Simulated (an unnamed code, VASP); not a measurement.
# BeSiSb2: VASP beside the unnamed code

POSCAR

```
BeSiSb2
1.0
    4.1682974032      0.0000000000      0.0000000000
    0.0000000000      4.1682974032      0.0000000000
    0.0000000000      0.0000000000     11.4383195721
Be Sb Si
2 4 2
Direct
    0.5000000000      0.0000000000      0.8882193987
    0.0000000000      0.5000000000      0.1117806013
    0.5000000000      0.5000000000      0.0000000000
    0.0000000000      0.0000000000      0.2246233559
    0.5000000000      0.5000000000      0.5000000000
    0.0000000000      0.0000000000      0.7753766441
    0.5000000000      0.0000000000      0.3610628851
    0.0000000000      0.5000000000      0.6389371149
```

The input INCAR.step1:

```
SYSTEM = BeSiSb2
ALGO = Normal ; EDIFF = 1E-4
ENCUT = 520 ; GGA = PE
ISMEAR = -1 ; LASPH = .TRUE.
LCHARG = .FALSE. ; LREAL = .FALSE.
LWAVE = .TRUE. ; NBANDS = 26
NELM = 100 ; PREC = Accurate
SIGMA = 0.02
```

Contents of INCAR.step2:

```
SYSTEM = BeSiSb2
ALGO = Normal ; EDIFF = 1E-6
ENCUT = 520 ; ISIF = 2
ISMEAR = -1 ; ISTART = 1
LASPH = .TRUE. ; LCHARG = .FALSE.
LMIXTAU = .TRUE. ; LREAL = .FALSE.
LWAVE = .FALSE. ; METAGGA = R2SCAN
NBANDS = 26 ; NELM = 100
PREC = Accurate ; SIGMA = 0.02
```

Contents of KPOINTS:

```
k-points
0
G
  6 6 2
  0 0 0
```

Input for the unnamed code:

```yaml
crystal:
  lattice:
    - [4.1682974032, 0.0, 0.0]
    - [0.0, 4.1682974032, 0.0]
    - [0.0, 0.0, 11.4383195721]
  atoms:
    - { symbol: Be, position: [0.5, 0.0, 0.8882193987] }
    - { symbol: Sb, position: [0.5, 0.5, 0.0] }
    - { symbol: Be, position: [0.0, 0.5, 0.1117806013] }
    - { symbol: Sb, position: [0.0, 0.0, 0.2246233559] }
    - { symbol: Si, position: [0.5, 0.0, 0.3610628851] }
    - { symbol: Sb, position: [0.5, 0.5, 0.5] }
    - { symbol: Si, position: [0.0, 0.5, 0.6389371149] }
    - { symbol: Sb, position: [0.0, 0.0, 0.7753766441] }
kpoints:
  mp_grid: { grid: [6, 6, 2] }
  band_path:
    path:
      - [0.0, 0.0, 0.0]
      - [0.0, 0.5, 0.0]
      - [0.5, 0.5, 0.0]
      - [0.0, 0.0, 0.5]
      - [0.0, 0.5, 0.5]
      - [0.5, 0.5, 0.5]
      - [0.0, 0.05, 0.0]
      - [0.0, 0.0, 0.1]
    npoints: 1
hamiltonian:
  xc: r2scan
scf:
  occupations: { method: fermi_dirac, width: 0.02 }
  n_extra_bands: 6
output:
  forces: true
  stress: true
  eigenvalues: true
  write_density: true
  write_potential: true
  elf: true
  volumetric_format: npy
```

Alike in both runs: task single point; functional r2SCAN; k mesh 6 × 6 × 2; occupations fermi-dirac, width 0.02 eV; no spin polarisation.

|  | VASP | unnamed code |
| --- | --- | --- |
| version | VASP 6.6.1 | unnamed code |
| potentials or method | VASP PAW PBE potentials, release 64 (Be, Sb, Si) | plane waves, PAW |
| plane-wave cutoff (eV) | 520 | 500 |
| valence electrons in the cell | 32 | 72 |

VASP gave:

- pressure (GPa): 0.3
- rms of the force components (eV/Å): 0.014

What did the unnamed code give for the same quantities?

Pressure (GPa): 0.0; rms of the force components (eV/Å): 0.001.

VASP's potentials were made for PBE, not for r2SCAN. VASP's potentials hold 32 valence electrons a cell and the unnamed code's 72, so a difference there can come from the potentials and not from the codes.

Neither program's run includes spin-orbit coupling.

How long it took:

|  | VASP | unnamed code |
| --- | --- | --- |
| wall time | not given | 14 s |
| run on | 1 core | 2 threads |
| processor | Intel Xeon 6975P-C (Granite Rapids) | AMD EPYC 7R13 (Zen 3) |
| launch command | `mpirun -np 1 vasp_std > vasp.out` | `dft run input.yaml --threads 2 --pin off --max-ram 20275MiB --backend cpu --events-out ev --progress --plain --runs-dir out` |

Each time is that of a single run on a shared host, so it is rough. A run may also have computed things that aren't shown. The unnamed code was a development build.
